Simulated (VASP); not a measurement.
Wanted: the native input for a VASP 6.6.1 run.

- Task: single point
- Functional: PBEsol
- Dispersion: D3(BJ)
- Potentials or basis: VASP PAW PBE potentials, release 64 (O)
- Cutoff: 600 eV
- k mesh: 6 × 6 × 6
- Occupations: gaussian, width 0.1 eV
- Spin: no spin polarisation
- Dipole correction: no
- Further INCAR settings: ALGO = Normal; EDIFF = 1e-06; NBANDS = 16

The structure of O lies in POSCAR:

```
O
1.0
    3.8674570000      0.0000000000      0.0000000000
    0.0000000000      3.8674570000      0.0000000000
    0.0000000000      0.0000000000      3.8674570000
O
3
Direct
    0.5000000000      0.5000000000      0.0000000000
    0.5000000000      0.0000000000      0.5000000000
    0.0000000000      0.5000000000      0.5000000000
```

These files were run (other wordings do the same):

INCAR

```
SYSTEM = O
PREC = Accurate ; ENCUT = 600
EDIFF = 1E-6 ; ISMEAR = 0
SIGMA = 0.1 ; LREAL = .FALSE.
LASPH = .TRUE. ; NELM = 120
ALGO = Normal ; ISIF = 2
LWAVE = .FALSE. ; LCHARG = .FALSE.
GGA = PS ; IVDW = 12
NBANDS = 16 ; GGA_COMPAT = .FALSE.
```

KPOINTS

```
regular mesh
0
G
  6 6 6
  0 0 0
```

Potentials or basis: VASP PAW PBE potentials, release 64 (O).

Launch:

```bash
$ cat potpaw_PBE.64/O/POTCAR > POTCAR
$ mpirun -np 1 vasp_std > vasp.out
```

Results of the run:

```
Pressure                   : -17.8 GPa
Band gap on the k mesh     : zero (band 9 reaches -4.62 eV, above the bottom of band 10 at -5.48 eV)
Dispersion energy per atom : -0.032 eV
```

Caveat: three body term missing; the PAW data sets were made with another functional, which shifts forces and pressure a little; pairwise dispersion overbinds metals, which lowers pressure and volume.

Wall time 11 s on 1 thread of Intel(R) Xeon(R) Platinum 8259CL CPU @ 2.50GHz (Skylake/Cascade Lake), on a shared host, peak memory 0.17 GiB.
